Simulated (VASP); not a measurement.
# Al4N3 (P-42m) in VASP: single point with PBE

Aim: the single point of Al4N3 with PBE.

Everything below comes from runs of VASP 6.6.1. Logs are shortened: lines on timing, memory, paths and dates and some standing lists are left out, and cuts for length are marked.

### 1 The cell of the first run

Symmetry: P-42m, No. 111, tetragonal system. The conventional cell has a = 4.223 Å, b = 4.223 Å, c = 5.100 Å, α = 90.00°, β = 90.00°, γ = 90.00°. Within 2.5 Å of Al (site symmetry m) lie 3 N at 1.87 to 2.01 Å. Within 2.6 Å of N (site symmetry -42m) lie 4 Al at 1.87 Å and 2 N at 2.55 Å. Within 2.6 Å of N (site symmetry -42m) lie 4 Al at 1.92 Å and 2 N at 2.55 Å. Within 2.7 Å of N (site symmetry -42m) lie 4 Al at 2.01 Å.

The cell was generated, and may not be a known phase.

### 2 Single point, PBE

Contents of INCAR:

```
PREC = Accurate
ENCUT = 600
EDIFF = 1E-6
ISMEAR = 0
SIGMA = 0.2
LREAL = F
LASPH = T
NELM = 120
ALGO = Normal
ISIF = 2
LWAVE = F
LCHARG = T
GGA = PE
LELF = T
LVHAR = T
NBANDS = 22
GGA_COMPAT = F
```

Contents of KPOINTS:

```
Automatic mesh
0
Gamma
  4 4 4
```

Contents of POSCAR:

```
Al4N3
1.0
    4.2227187409      0.0000000000      0.0000000000
    0.0000000000      4.2227187409      0.0000000000
    0.0000000000      0.0000000000      5.0997996085
Al N
4 3
Direct
    0.2355915931      0.2355915931      0.2427737244
    0.7644084069      0.7644084069      0.2427737244
    0.7644084069      0.2355915931      0.7572262756
    0.2355915931      0.7644084069      0.7572262756
    0.0000000000      0.0000000000      0.0000000000
    0.0000000000      0.0000000000      0.5000000000
    0.5000000000      0.5000000000      0.0000000000
```

Potentials or basis: VASP PAW PBE potentials, release 64 (Al, N).

Run with:

```bash
> cat potpaw_PBE.64/Al/POTCAR potpaw_PBE.64/N/POTCAR > POTCAR
> mpirun -np 1 vasp_std > vasp.out
```

OUTCAR:

```text
PREC = Accurate
   ENCUT = 600
   EDIFF = 1E-6
   ISMEAR = 0
   LREAL = F
   LASPH = T
   NELM = 120
   ISIF = 2
   GGA = PE

 ion  position               nearest neighbor table
   1  0.236  0.236  0.243-   5 1.87   6 1.92   7 2.01   2 2.81   2 2.99   2 2.99   2 3.16   4 3.18
                             3 3.18   3 3.29   4 3.29   3 3.33   4 3.33
   2  0.764  0.764  0.243-   5 1.87   6 1.92   7 2.01   1 2.81   1 2.99   1 2.99   1 3.16   3 3.18
                             4 3.18   4 3.29   3 3.29   4 3.33   3 3.33
   3  0.764  0.236  0.757-   5 1.87   6 1.92   7 2.01   4 2.81   4 2.99   4 2.99   4 3.16   1 3.18
                             2 3.18   1 3.29   2 3.29   1 3.33   2 3.33
   4  0.236  0.764  0.757-   5 1.87   6 1.92   7 2.01   3 2.81   3 2.99   3 2.99   3 3.16   2 3.18
                             1 3.18   2 3.29   1 3.29   1 3.33   2 3.33
   5  0.000  0.000  0.000-   1 1.87   2 1.87   3 1.87   4 1.87
   6  0.000  0.000  0.500-   1 1.92   2 1.92   3 1.92   4 1.92
   7  0.500  0.500  0.000-   1 2.01   2 2.01   3 2.01   4 2.01

  LATTYP: Found a simple tetragonal cell.
 ALAT       =     4.2227187409
 C/A-ratio  =     1.2077052538

  Lattice vectors:

 A1 = (   4.2227187409,   0.0000000000,   0.0000000000)
 A2 = (   0.0000000000,   4.2227187409,   0.0000000000)
 A3 = (   0.0000000000,   0.0000000000,   5.0997996085)

Analysis of symmetry for initial positions (statically):
=====================================================================
 Subroutine PRICEL returns:
 Original cell was already a primitive cell.

 Routine SETGRP: Setting up the symmetry group for a
 simple tetragonal supercell.

 Subroutine GETGRP returns: Found  8 space group operations
 (whereof  8 operations were pure point group operations)
 out of a pool of 16 trial point group operations.

The static configuration has the point symmetry D_2d.

Analysis of symmetry for dynamics (positions and initial velocities):
=====================================================================
 Subroutine PRICEL returns:
 Original cell was already a primitive cell.

 Routine SETGRP: Setting up the symmetry group for a
 simple tetragonal supercell.

 Subroutine GETGRP returns: Found  8 space group operations
 (whereof  8 operations were pure point group operations)
 out of a pool of 16 trial point group operations.

The dynamic configuration has the point symmetry D_2d.

 Subroutine INISYM returns: Found  8 space group operations
 (whereof  8 operations are pure point group operations),
 and found     1 'primitive' translations

[... 104 lines left out ...]
   ISYM   =      2    0-nonsym 1-usesym 2-fastsym
   POTIM  = 0.5000    time-step for ionic-motion
   TEBEG  =    0.0;   TEEND  =   0.0 temperature during run
   PSTRESS=    0.0 pullay stress
   NELECT =      27.0000    total number of electrons
   NUPDOWN=      -1.0000    fix difference up-down
   EMIN   =  10.00;   EMAX   =-10.00  energy-range for DOS
   EFERMI =   0.00;   METHOD = LEGACY
   ISMEAR =     0;   SIGMA  =   0.20  broadening in eV -4-tet -1-fermi 0-gaus
   EFERMI_NEDOS =   21; number of points for ismear=-14 and -15
   IALGO  =     38    algorithm
   IMIX   =      4    mixing-type and parameters
     AMIX     =   0.40;   BMIX     =  1.00
     AMIX_MAG =   1.60;   BMIX_MAG =  1.00
  volume/ion in A,a.u.               =      12.99        87.67
  Fermi-wavevector in a.u.,A,eV,Ry     =   1.092153  2.063871 16.229014  1.192799
  Thomas-Fermi vector in A             =   2.228413
   LORBIT       =      0    0 simple, 1 ext, 2 COOP (PROOUT), +10 PAW based schemes
   GGA     = PE    functional components
   LHFCALC =     F    Hartree Fock is set to
   AEXX    =    0.0000 exact exchange contribution
   IVDW    =     0    specifies the selected vdW correction
   LEPSILON=     F    determine dielectric tensor
   LRPA    =     F    only Hartree local field effects (RPA)
 non-spin polarized calculation
 Gauss-broadening in eV      SIGMA  =   0.20
  energy-cutoff  :      600.00
  volume of cell :       90.94
 maximum number of plane-waves:      3048
 NGX is ok and might be reduce to    36

 number of electron      26.9999998 magnetization

 Free energy of the ion-electron system (eV)
  ---------------------------------------------------
  ext. energy  EPLUGINS =         0.00000000
  ---------------------------------------------------
  free energy    TOTEN  =       -42.21171587 eV

  energy without entropy =      -42.18522520  energy(sigma->0) =      -42.19847053

 E-fermi :   7.0116     XC(G=0): -10.2379

 val. band max:        6.8939374238   @ k =   0.5000   0.0000   0.2500
 cond. band min:       7.1251136056   @ k =   0.5000   0.5000   0.5000
 fundamental gap:      0.2311761818
 Fermi energy:         7.0116200144

 k-point     1 :       0.0000    0.0000    0.0000
  band No.  band energies     occupation
      1      -9.7272      2.00000
      2      -7.8864      2.00000
      3      -6.8888      2.00000
      4      -1.1201      2.00000
      5       0.8988      2.00000
      6       0.8988      2.00000
[... 439 lines left out ...]
     21      14.5737      0.00000
     22      14.5737      0.00000

------------------------ aborting loop because EDIFF is reached ----------------------------------------

  FORCE on cell =-STRESS in cart. coord.  units (eV):
  Direction    XX          YY          ZZ          XY          YZ          ZX
  --------------------------------------------------------------------------------------
  -------------------------------------------------------------------------------------
  Total       -0.0735701     -0.0735701     -0.1972778      0.0000000      0.0000000      0.0000000
  in kB       -1.2962066     -1.2962066     -3.4757722      0.0000000      0.0000000      0.0000000
  external PRESSURE =      -2.0227285 kB  Pullay stress =       0.0000000 kB

 VOLUME and BASIS-vectors are now :
 -----------------------------------------------------------------------------
  energy-cutoff  :      600.00
  volume of cell :       90.94
      direct lattice vectors                 reciprocal lattice vectors
     4.222718741  0.000000000  0.000000000     0.236814257  0.000000000  0.000000000
     0.000000000  4.222718741  0.000000000     0.000000000  0.236814257  0.000000000
     0.000000000  0.000000000  5.099799608     0.000000000  0.000000000  0.196086136

 POSITION                                       TOTAL-FORCE (eV/Angst)
 -----------------------------------------------------------------------------------
      0.99484      0.99484      1.23810        -0.000814     -0.000814     -0.027427
      3.22788      3.22788      1.23810         0.000814      0.000814     -0.027427
      3.22788      0.99484      3.86170         0.000814     -0.000814      0.027427
      0.99484      3.22788      3.86170        -0.000814      0.000814      0.027427
      0.00000      0.00000      0.00000        -0.000000      0.000000      0.000000
      0.00000      0.00000      2.54990        -0.000000      0.000000      0.000000
      2.11136      2.11136      0.00000         0.000000      0.000000      0.000000
 -----------------------------------------------------------------------------------
    total drift:                               -0.000000     -0.000000      0.000000

  FREE ENERGIE OF THE ION-ELECTRON SYSTEM (eV)
  ---------------------------------------------------
  free  energy   TOTEN  =       -42.2117158681 eV

  energy  without entropy=      -42.1852251966  energy(sigma->0) =      -42.19847053
```

OSZICAR:

```text
N       E                     dE             d eps       ncg     rms          rms(c)
DAV:   1     0.901025314772E+02    0.90103E+02   -0.12453E+04   792   0.117E+03
DAV:   2    -0.414289804546E+02   -0.13153E+03   -0.12555E+03  1084   0.211E+02
DAV:   3    -0.515162307066E+02   -0.10087E+02   -0.10012E+02  1008   0.623E+01
DAV:   4    -0.516303829237E+02   -0.11415E+00   -0.11409E+00   960   0.739E+00
DAV:   5    -0.516320068791E+02   -0.16240E-02   -0.16239E-02   996   0.914E-01    0.160E+01
DAV:   6    -0.424283246908E+02    0.92037E+01   -0.38135E+01   956   0.351E+01    0.606E+00
DAV:   7    -0.423296872065E+02    0.98637E-01   -0.20944E+00   936   0.907E+00    0.352E+00
DAV:   8    -0.422406411840E+02    0.89046E-01   -0.22128E-01   956   0.328E+00    0.173E+00
DAV:   9    -0.422127244326E+02    0.27917E-01   -0.82618E-02   966   0.202E+00    0.326E-01
DAV:  10    -0.422115211083E+02    0.12033E-02   -0.10855E-02   958   0.719E-01    0.232E-01
DAV:  11    -0.422117559533E+02   -0.23484E-03   -0.34569E-03   954   0.337E-01    0.136E-01
DAV:  12    -0.422117173140E+02    0.38639E-04   -0.30819E-04   958   0.126E-01    0.386E-02
DAV:  13    -0.422117162680E+02    0.10460E-05   -0.71173E-05   976   0.582E-02    0.127E-02
DAV:  14    -0.422117158681E+02    0.39994E-06   -0.66413E-06   954   0.169E-02
   1 F= -.42211716E+02 E0= -.42198471E+02  d E =-.264907E-01
```

stdout:

```text
POSCAR found type information on POSCAR AlN
 POSCAR found :  2 types and       7 ions
 scaLAPACK will be used
 LDA part: xc-table for (Slater+PW92), standard interpolation
 POSCAR, INCAR and KPOINTS ok, starting setup
 FFT: planning ... GRIDC
 FFT: planning ... GRID_SOFT
 FFT: planning ... GRID
 WAVECAR not read
 entering main loop
```

Run time: 35 s. Hardware: 1 thread of Intel Xeon (Emerald Rapids), shared host; peak memory 0.22 GiB.

Results:

```yaml
Free_energy: -42.2117 eV
Pressure: -0.2 GPa
Largest_force: 0.027 eV/Å
Band_gap_on_the_k_mesh: zero (an odd number of electrons rules out a gap without spin polarisation)
```

Forces in eV/Å, atoms in the order of the input:
```
Al  -0.001 -0.001 -0.027
Al   0.001  0.001 -0.027
Al   0.001 -0.001  0.027
Al  -0.001  0.001  0.027
N    0.000  0.000  0.000
N    0.000  0.000  0.000
N    0.000  0.000  0.000
```

Levels at points of the mesh, in eV from the Fermi level:
```tsv
k point	band 10	band 11	band 12	band 13	band 14	band 15	band 16	band 17
(0.00, 0.00, 0.00)	-3.93	-2.63	-2.63	-1.99	-0.96	1.59	2.56	2.60
(0.50, 0.00, 0.00)	-4.32	-3.38	-0.94	-0.81	-0.46	1.10	1.33	2.38
(0.50, 0.50, 0.00)	-2.18	-2.16	-2.16	-0.90	-0.34	-0.34	1.88	1.88
(0.00, 0.00, 0.50)	-4.18	-2.69	-2.69	-1.46	-0.85	-0.62	-0.48	3.88
(0.50, 0.00, 0.50)	-4.32	-4.31	-4.23	-1.81	0.90	1.00	1.88	2.66
(0.50, 0.50, 0.50)	-4.35	-2.15	-2.15	0.11	0.82	0.82	2.27	2.27
```

Caveat: the k points lie up to 0.37 Å⁻¹ apart, too coarse for converged energies and pressures of a metal; an odd number of electrons without spin polarisation forces a metal; a magnetic or distorted state may lie lower.

The gap in the log of VASP goes by the Fermi energy; the results here count the filled bands.